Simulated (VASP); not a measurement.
HgSb:

```
CELL_PARAMETERS angstrom
3.19423 0.00000 0.00000
0.00000 3.19423 0.00000
0.00000 0.00000 3.19423
ATOMIC_POSITIONS crystal
Hg 0.00000 0.00000 0.00000
Sb 0.50000 0.50000 0.50000
```

- Program: VASP 6.6.1
- Task: relaxation of cell and atoms
- Functional: PBE
- Potentials or basis: VASP PAW PBE potentials, release 64 (Hg, Sb)
- Cutoff: 500 eV
- k mesh: 6 × 6 × 6
- Occupations: gaussian, width 0.1 eV
- Spin: no spin polarisation

At the start: pressure 89.0 GPa; volume 16.30 Å³/atom.

Question: Where does the relaxation end?

Answer: Over 5 steps the energy falls by 1718.4 meV/atom and the volume is 26.26 Å³/atom (+61.2 %); space group Pm-3m (No. 221, to 0.1 Å) before and after.

Step by step:
```
step  energy change (eV)  largest force (eV/Å)  pressure (GPa)  volume (Å³)
   1              0.0000                0.0000           89.02        32.59
   2             -1.7906                0.0000           -5.87        96.67
   3             -3.4216                0.0000           -2.06        54.84
   4             -3.4317                0.0000           -1.23        53.87
   5             -3.4368                0.0000            0.07        52.52
```

Final structure:
```
Hg Sb
1.0
     3.74497    0.00000    0.00000
     0.00000    3.74497    0.00000
     0.00000    0.00000    3.74497
Hg Sb
1 1
Direct
  0.00000 0.00000 0.00000
  0.50000 0.50000 0.50000
```

Caveat: the volume moved by over 15 % at a fixed basis, so the end points are rough; an odd number of electrons without spin polarisation forces a metal; a magnetic or distorted state may lie lower.

Run time: the PBE cell relaxation behind this (2 atoms in its input) took 41 s on one MPI rank of Intel Xeon 8481C. Launch command: `mpirun -np 1 vasp_std > vasp.out`. The host was shared, so the time is rough.
